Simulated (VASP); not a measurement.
A run of VASP 6.6.1:

INCAR

```
PREC = Accurate
ENCUT = 600
EDIFF = 1E-6
ISMEAR = 0
SIGMA = 0.15
LREAL = F
LASPH = T
NELM = 120
ALGO = Normal
ISIF = 2
LWAVE = F
LCHARG = T
GGA = PE
LELF = T
LVHAR = T
NBANDS = 32
GGA_COMPAT = F
```

Contents of KPOINTS:

```
Automatic mesh
0
Gamma
  3 3 3
```

File POSCAR:

```
CdSb2O4
1.0
   -3.2585751850      3.2585751850      3.2025788003
    3.2585751850     -3.2585751850      3.2025788003
    3.2585751850      3.2585751850     -3.2025788003
Cd Sb O
1 2 4
Direct
    0.5000000000      0.5000000000      0.0000000000
    0.2500000000      0.7500000000      0.5000000000
    0.7500000000      0.2500000000      0.5000000000
    0.8091922588      0.3542918756      0.1634841343
    0.6457081244      0.8091922588      0.4549003832
    0.3542918756      0.1908077412      0.5450996168
    0.1908077412      0.6457081244      0.8365158657
```

Potentials or basis: VASP PAW PBE potentials, release 64 (Cd, Sb, O).

Launch:

```console
$ cat potpaw_PBE.64/Cd/POTCAR potpaw_PBE.64/Sb/POTCAR potpaw_PBE.64/O/POTCAR > POTCAR
$ mpirun -np 1 vasp_std > vasp.out
```

Hardware: 1 thread of Intel Xeon 8481C (shared host).

**Question.** How long does it take, and how much memory?

**Answer.** Wall time 43 s on 1 thread of Intel Xeon 8481C, with other jobs on the host, peak memory 0.33 GiB. Counts: scf iterations 15, k points 6.
